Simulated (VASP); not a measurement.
# Ge (Fmmm) in VASP: notebook, part 2 of 2

VASP 6.6.1. Earlier steps stand in the parts before.

### 4 Single point, PBE

This run uses another cell than the first one, of 19.03 Å³/atom.

INCAR

```
SYSTEM = Ge
PREC     = Accurate       ! precision mode
ENCUT    = 520            ! plane-wave cutoff, eV
EDIFF    = 1E-7           ! SCF threshold, eV
ISMEAR   = -1             ! smearing method
SIGMA    = 0.05           ! smearing width, eV
LREAL    = .False.        ! projectors in reciprocal space
LASPH    = .True.         ! aspherical terms in the spheres
NELM     = 80             ! most SCF steps
ALGO     = Normal         ! electronic algorithm
ISIF     = 2              ! what is computed and relaxed
LWAVE    = .False.        ! write WAVECAR
LCHARG   = .True.         ! write CHGCAR
GGA      = PE             ! functional
LELF     = .True.         ! ELF
LVHAR    = .True.       
NBANDS   = 36             ! bands
```

KPOINTS

```
Automatic mesh
0
Gamma
  7 7 7
  0 0 0
```

POSCAR

```
Ge
1.0
    0.0000000000      2.8663720339      5.0813306433
    2.6128421258      0.0000000000      5.0813306433
    2.6128421258      2.8663720339      0.0000000000
Ge
4
Direct
    0.7264900000      0.2735100000      0.7264900000
    0.2735100000      0.7264900000      0.2735100000
    0.2181330000      0.2181330000      0.7818670000
    0.7818670000      0.7818670000      0.2181330000
```

Potentials or basis: VASP PAW PBE potentials, release 64 (Ge_d).

On the command line:

```sh
$ cat potpaw_PBE.64/Ge_d/POTCAR > POTCAR
$ mpirun -np 1 vasp_std > vasp.out
```

OUTCAR:

```text
SYSTEM = Ge
   PREC = Accurate
   ENCUT = 520
   EDIFF = 1E-7
   ISMEAR = -1
   LREAL = .False.
   LASPH = .True.
   NELM = 80
   ISIF = 2
   GGA = PE

 ion  position               nearest neighbor table
   1  0.726  0.274  0.726-   2 2.60   2 2.63   2 2.63   3 2.72   4 2.72
   2  0.274  0.726  0.274-   1 2.60   1 2.63   1 2.63   3 2.72   4 2.72
   3  0.218  0.218  0.782-   4 2.69   4 2.69   1 2.72   2 2.72
   4  0.782  0.782  0.218-   3 2.69   3 2.69   1 2.72   2 2.72

  LATTYP: Found a face centered orthorhombic cell.
 ALAT       =     5.2256842516
 B/A-ratio  =     1.0970322338
 C/A-ratio  =     1.9447522654

  Lattice vectors:

 A1 = (   0.0000000000,   2.8663720339,   5.0813306433)
 A2 = (   2.6128421258,   0.0000000000,   5.0813306433)
 A3 = (   2.6128421258,   2.8663720339,   0.0000000000)

Analysis of symmetry for initial positions (statically):
=====================================================================
 Subroutine PRICEL returns:
 Original cell was already a primitive cell.

 Routine SETGRP: Setting up the symmetry group for a
 face centered orthorhombic supercell.

 Subroutine GETGRP returns: Found  8 space group operations
[... 172 lines left out ...]
 cond. band min:       6.5384047582   @ k =   0.4286  -0.2857   0.2857
 fundamental gap:      0.0425411082
 Fermi energy:         6.5029278425

 k-point     1 :       0.0000    0.0000    0.0000
  band No.  band energies     occupation
      1     -18.2549      2.00000
      2     -18.2035      2.00000
      3     -18.1673      2.00000
      4     -18.1571      2.00000
      5     -18.1543      2.00000
      6     -18.1488      2.00000
[... 925 lines left out ...]
     35      13.2064      0.00000
     36      13.9936      0.00000

 [... further k-points ...]

------------------------ aborting loop because EDIFF is reached ----------------------------------------

  FORCE on cell =-STRESS in cart. coord.  units (eV):
  Direction    XX          YY          ZZ          XY          YZ          ZX
  --------------------------------------------------------------------------------------
  -------------------------------------------------------------------------------------
  Total        0.5048126      0.9547961      0.6392206      0.0000000      0.0000000      0.0000000
  in kB       10.6264352     20.0987030     13.4557575      0.0000000      0.0000000      0.0000000
  external PRESSURE =      14.7269652 kB  Pullay stress =       0.0000000 kB

 VOLUME and BASIS-vectors are now :
 -----------------------------------------------------------------------------
  energy-cutoff  :      520.00
  volume of cell :       76.11
      direct lattice vectors                 reciprocal lattice vectors
     0.000000000  2.866372034  5.081330643    -0.191362500  0.174436533  0.098399422
     2.612842126  0.000000000  5.081330643     0.191362500 -0.174436533  0.098399422
     2.612842126  2.866372034  0.000000000     0.191362500  0.174436533 -0.098399422

 POSITION                                       TOTAL-FORCE (eV/Angst)
 -----------------------------------------------------------------------------------
      2.61284      4.16478      5.08133         0.000000     -0.038827     -0.000000
      2.61284      1.56796      5.08133         0.000000      0.038827     -0.000000
      2.61284      2.86637      2.21681         0.000000      0.000000      0.072970
      2.61284      2.86637      7.94585         0.000000      0.000000     -0.072970
 -----------------------------------------------------------------------------------
    total drift:                                0.000000      0.000000      0.000000

  FREE ENERGIE OF THE ION-ELECTRON SYSTEM (eV)
  ---------------------------------------------------
  free  energy   TOTEN  =       -17.1446078520 eV

  energy  without entropy=      -17.1323917622  energy(sigma->0) =      -17.13849981
```

OSZICAR:

```text
N       E                     dE             d eps       ncg     rms          rms(c)
DAV:   1     0.460847913697E+03    0.46085E+03   -0.27473E+04  5452   0.449E+03
DAV:   2     0.608045284470E+02   -0.40004E+03   -0.39040E+03  4608   0.767E+02
DAV:   3    -0.132194412461E+02   -0.74024E+02   -0.72926E+02  5012   0.198E+02
DAV:   4    -0.171093068860E+02   -0.38899E+01   -0.38557E+01  5368   0.529E+01
DAV:   5    -0.171849039974E+02   -0.75597E-01   -0.75555E-01  5208   0.809E+00    0.296E+00
DAV:   6    -0.171544312506E+02    0.30473E-01   -0.56305E-02  7076   0.565E+00    0.168E+00
DAV:   7    -0.171452002139E+02    0.92310E-02   -0.64930E-02  5932   0.359E+00    0.216E-01
DAV:   8    -0.171445610899E+02    0.63912E-03   -0.84677E-03  5136   0.168E+00    0.969E-02
DAV:   9    -0.171445645222E+02   -0.34323E-05   -0.14315E-03  5736   0.139E+00    0.326E-02
DAV:  10    -0.171446003557E+02   -0.35834E-04   -0.39573E-04  5212   0.683E-01    0.181E-02
DAV:  11    -0.171446059104E+02   -0.55547E-05   -0.14120E-04  6500   0.258E-01    0.500E-03
DAV:  12    -0.171446074365E+02   -0.15261E-05   -0.19231E-05  5352   0.100E-01    0.155E-03
DAV:  13    -0.171446078411E+02   -0.40455E-06   -0.35570E-06  5076   0.196E-02    0.631E-04
DAV:  14    -0.171446078520E+02   -0.10899E-07   -0.87091E-08  2740   0.306E-03
   1 F= -.17144608E+02 E0= -.17138500E+02  d E =-.122161E-01
```

stdout:

```text
POSCAR found type information on POSCAR Ge
 POSCAR found :  1 types and       4 ions
 scaLAPACK will be used
 LDA part: xc-table for (Slater+PW92), standard interpolation
 POSCAR, INCAR and KPOINTS ok, starting setup
 FFT: planning ... GRIDC
 FFT: planning ... GRID_SOFT
 FFT: planning ... GRID
 WAVECAR not read
 entering main loop
```

Run time: 3.7 min. Hardware: 1 thread of Intel Xeon 6975P-C, shared host; peak memory 0.3 GiB.

What came out:

```
Free energy            : -17.1446 eV
Pressure               : 1.5 GPa
Largest force          : 0.073 eV/Å
Band gap on the k mesh : zero (bands 28 and 29 overlap by 2.74 eV)
```

Forces in eV/Å, atoms in the order of the input:
```
Ge   0.000 -0.039  0.000
Ge   0.000  0.039  0.000
Ge   0.000  0.000  0.073
Ge   0.000  0.000 -0.073
```

Levels at points of the mesh, in eV from the Fermi level:
| k point | band 26 | band 27 | band 28 | band 29 | band 30 | band 31 |
| --- | --- | --- | --- | --- | --- | --- |
| (0.00, 0.00, 0.00) | -2.36 | -1.99 | -1.84 | -1.60 | 2.94 | 3.71 |

### 5 Summary

```tsv
cell	gap on the mesh (eV)	pressure (GPa)	largest force (eV/Å)
a = 5.754, b = 5.635, c = 3.825 Å, angles 72.1, 68.7, 39.2°, 4 atoms	none	4.8	0.11
a = 5.794, b = 5.675, c = 3.852 Å, angles 72.1, 68.7, 39.2°, 4 atoms	none	3.0	0.09
a = 5.834, b = 5.714, c = 3.879 Å, angles 72.1, 68.7, 39.2°, 4 atoms	none	1.5	0.07
```

Alike in all rows: task single point; level PBE; potentials or basis VASP PAW PBE potentials, release 64 (Ge_d); no spin polarisation; k mesh 7 × 7 × 7; cutoff (eV) 520; smearing fermi-dirac 0.05 eV.

Caveats: the cell stands under pressure (at least some runs).

Total energies depend on the potentials used, so only differences within one code and one set of settings carry meaning.

The gap in the log of VASP goes by the Fermi energy; the results here count the filled bands.